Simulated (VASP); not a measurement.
Input of a VASP 6.6.1 run:

File INCAR:

```
SYSTEM = Pt
ALGO     = Normal         ! electronic algorithm
EDIFF    = 1E-6           ! SCF threshold, eV
ENCUT    = 500            ! plane-wave cutoff, eV
GGA      = PS             ! functional
GGA_COMPAT= .False.      
ISIF     = 2              ! what is computed and relaxed
ISMEAR   = -1             ! smearing method
LASPH    = .True.         ! aspherical terms in the spheres
LCHARG   = .True.         ! write CHGCAR
LELF     = .True.         ! ELF
LREAL    = .False.        ! projectors in reciprocal space
LVHAR    = .True.       
LWAVE    = .False.        ! write WAVECAR
NBANDS   = 11             ! bands
NELM     = 120            ! most SCF steps
PREC     = Accurate       ! precision mode
SIGMA    = 0.1            ! smearing width, eV
```

KPOINTS

```
k-points
0
Gamma
  12 12 12
  0 0 0
```

File POSCAR:

```
Pt
1.0
    2.5881137393      0.0000000000      0.0000000000
    0.0000000000      2.5881137393      0.0000000000
    0.0000000000      0.0000000000      2.5881137393
Pt
1
Direct
    0.0000000000      0.0000000000      0.0000000000
```

Potentials or basis: VASP PAW PBE potentials, release 64 (Pt).

Command:

```console
$ cat potpaw_PBE.64/Pt/POTCAR > POTCAR
$ mpirun -np 1 vasp_std > vasp.out
```

(1) What does it give for the band gap on the k mesh?

(2) What does it give for the pressure?

## Answers

(1) zero (bands 5 and 6 overlap by 3.23 eV).

(2) -0.4 GPa.

Caveat: the PAW data sets were made with another functional, which shifts forces and pressure a little; spin-orbit coupling is left out, which moves the levels of the heavy elements.

Time and hardware: the PBEsol single point behind this took 8.9 s on one MPI rank of Intel Xeon (Emerald Rapids). The host was shared with other jobs, which can slow a run.
